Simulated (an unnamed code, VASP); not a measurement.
# One calculation of CaHfO, two programs

```
Ca Hf O
1.0
     3.57474    0.00000    0.00000
     0.00000    3.57474    0.00000
     0.00000    0.00000    4.25347
Ca Hf O
1 1 1
Direct
  0.00000 0.00000 0.00000
  0.50000 0.50000 0.50000
  0.50000 0.50000 0.00000
```

Alike in both runs: functional PBE; k mesh 4 × 4 × 6; occupations gaussian, width 0.1 eV; no spin polarisation.

The unnamed code relaxed the structure, and its values are those at the end. VASP's run is a single point on that final structure, the one shown.

```csv
,VASP,unnamed code
version,VASP 6.6.1,unnamed code
potentials or method,"VASP PAW PBE potentials, release 64 (Ca_sv, Hf_pv, O)","scalar-relativistic, plane waves, PAW"
plane-wave cutoff (eV),520,420
valence electrons in the cell,26,42
```

The unnamed code gave:

| Quantity | Value |
| --- | --- |
| gap on the k mesh at the Fermi level (eV) | none |
| pressure (GPa) | 0.0 |

Q: What did VASP give for the same quantities?

A: gap on the k mesh at the Fermi level (eV): none; pressure (GPa): -0.4.

A gap of «none» marks a metal or a gap that the smearing closes. VASP's potentials hold 26 valence electrons a cell and the unnamed code's 42, so a difference there can come from the potentials and not from the codes.

The k mesh is coarse, so the values compare programs but aren't converged. Neither program's run includes spin-orbit coupling.

Time and hardware:

|  | unnamed code | VASP |
| --- | --- | --- |
| wall time | 17 s | not given |
| run on | 1 thread | 1 core |
| processor | Intel Xeon 6975P-C (Granite Rapids) | virtual AMD Turin |
| launch command | `dft run input.yaml --threads 1 --pin off --max-ram 2560MiB --backend cpu --events-out ev --progress --plain --runs-dir out` | `mpirun -np 1 vasp_std > vasp.out` |

Each time is that of a single run on a host shared with other jobs, which can slow it. The unnamed code's time covers its whole relaxation, of 12 steps. The unnamed code was a development build. These times show the scale of the cost.
